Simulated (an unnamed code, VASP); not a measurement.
**One calculation of GaP, two programs**

The input POSCAR:

```
GaP
1.0
    0.0000000000      2.7526532803      2.7526532803
    2.7526532803      0.0000000000      2.7526532803
    2.7526532803      2.7526532803      0.0000000000
Ga P
1 1
Direct
    0.0000000000      0.0000000000      0.0000000000
    0.2500000000      0.2500000000      0.2500000000
```

The input INCAR.step1:

```
SYSTEM = GaP
PREC     = Accurate       ! precision mode
ENCUT    = 520            ! plane-wave cutoff, eV
ISMEAR   = 0              ! smearing method
SIGMA    = 0.01           ! smearing width, eV
LREAL    = .FALSE.        ! projectors in reciprocal space
LASPH    = .TRUE.         ! aspherical terms in the spheres
NELM     = 150            ! most SCF steps
MAGMOM   = 0 0 0 0 0 0    ! initial moments
LSORBIT  = .TRUE.         ! spin-orbit coupling
GGA_COMPAT= .FALSE.      
NBANDS   = 30             ! bands
GGA      = PE             ! functional
ALGO     = Normal         ! electronic algorithm
EDIFF    = 1E-4           ! SCF threshold, eV
LWAVE    = .TRUE.         ! write WAVECAR
LCHARG   = .FALSE.        ! write CHGCAR
```

File INCAR.step2:

```
SYSTEM = GaP
PREC     = Accurate       ! precision mode
ENCUT    = 520            ! plane-wave cutoff, eV
EDIFF    = 1E-6           ! SCF threshold, eV
ISMEAR   = 0              ! smearing method
SIGMA    = 0.01           ! smearing width, eV
LREAL    = .FALSE.        ! projectors in reciprocal space
LASPH    = .TRUE.         ! aspherical terms in the spheres
NELM     = 150            ! most SCF steps
ALGO     = Normal         ! electronic algorithm
ISIF     = 2              ! what is computed and relaxed
LWAVE    = .FALSE.        ! write WAVECAR
LCHARG   = .FALSE.        ! write CHGCAR
MAGMOM   = 0 0 0 0 0 0    ! initial moments
LORBIT   = 11             ! projections on sites
LSORBIT  = .TRUE.         ! spin-orbit coupling
GGA_COMPAT= .FALSE.      
LORBMOM  = .TRUE.       
METAGGA  = R2SCAN         ! meta-GGA
LMIXTAU  = .TRUE.       
NBANDS   = 30             ! bands
ISTART   = 1
```

File KPOINTS:

```
Automatic mesh
0
G
  8 8 8
  0 0 0
```

Input for the unnamed code:

```yaml
crystal:
  lattice:
    - [0.0, 2.7526532803, 2.7526532803]
    - [2.7526532803, 0.0, 2.7526532803]
    - [2.7526532803, 2.7526532803, 0.0]
  atoms:
    - { symbol: Ga, position: [0.0, 0.0, 0.0] }
    - { symbol: P, position: [0.25, 0.25, 0.25] }
kpoints:
  mp_grid: { grid: [8, 8, 8] }
  band_path:
    path:
      - [0.0, 0.0, 0.0]
      - [-0.5, -0.5, 0.0]
      - [-0.375, -0.375, 0.25]
      - [-0.375, 0.0, 0.375]
      - [0.0, 0.0, 0.5]
      - [-0.5, -0.25, 0.25]
    npoints: 1
hamiltonian:
  xc: r2scan
scf:
  occupations: { method: fixed }
  n_extra_bands: 8
magnetization:
  noncollinear: true
  spin_orbit: true
output:
  forces: true
  stress: true
  eigenvalues: true
```

Change from the starting cell: hydrostatic strain +1.0%.

Alike in both runs: task single point; functional r2SCAN; k mesh 8 × 8 × 8; non-collinear spin, spin-orbit coupling.

|  | VASP | unnamed code |
| --- | --- | --- |
| version | VASP 6.6.1 | unnamed code |
| potentials or method | VASP PAW PBE potentials, release 64 (Ga_d, P) | plane waves, PAW |
| plane-wave cutoff (eV) | 520 | 500 |
| occupations | gaussian, width 0.01 eV | fixed |
| valence electrons in the cell | 18 | 18 |

|  | VASP | unnamed code | unnamed code less VASP |
| --- | --- | --- | --- |
| pressure (GPa) | -2.5 | -2.4 | +0.09 |

VASP's potentials were made for PBE, not for r2SCAN.

How long it took:

|  | unnamed code | VASP |
| --- | --- | --- |
| wall time | 18 s | not given |
| run on | 2 threads | 1 core |
| processor | AMD EPYC 7R13 (Zen 3) | Intel Xeon Platinum 8259CL (Skylake/Cascade Lake) |
| GPUs | 1 NVIDIA H100 GPU | none |
| launch command | not recorded | `mpirun -np 1 vasp_ncl > vasp.out` |

Each time is that of a single run on a host shared with other jobs, which can slow it. A time includes anything else that the run computed. The unnamed code was a development build.
